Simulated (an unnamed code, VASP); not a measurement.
# CsCl: VASP beside the unnamed code

```xyz
2
Lattice="0.0000 3.5372 3.5372 3.5372 0.0000 3.5372 3.5372 3.5372 0.0000" Properties=species:S:1:pos:R:3 pbc="T T T"
Cs    0.0000    0.0000    0.0000
Cl    3.5372    3.5372    3.5372
```

Alike in both runs: functional PBE; k mesh 5 × 5 × 5; collinear spin.

The unnamed code relaxed the structure, and its values are those at the end. VASP's run is a single point on that final structure, the one shown.

```csv
,VASP,unnamed code
version,VASP 6.6.1,unnamed code
potentials or method,"VASP PAW PBE potentials, release 64 (Cs_sv, Cl), cutoff 500 eV",PAW plane waves
occupations,"fermi-dirac, width 0.1 eV",fermi-dirac
valence electrons in the cell,16,16
```

|  | VASP | unnamed code | unnamed code less VASP |
| --- | --- | --- | --- |
| gap on the k mesh at the Fermi level (eV) | 4.84 | 4.85 | +0.009 |
| pressure (GPa) | 0.0 | 0.0 | 0.00 |
| net moment per atom (μB) | 0.00 | 0.00 | 0.000 |

The unnamed code's warnings: seeded moment not kept.

Spin-orbit coupling is off throughout.

Run times:

- unnamed code: 19 s of wall time on 1 thread of an Intel Xeon Platinum 8259CL (Skylake/Cascade Lake), started by `dft run input.yaml --threads 1 --pin off --max-ram 2560MiB --backend cpu --events-out ev --progress --plain --runs-dir out`.

Each run was timed once on a host shared with other jobs, which can slow it. The unnamed code's time covers its whole relaxation, of 6 steps. The unnamed code was a development build. These times show the scale of the cost.
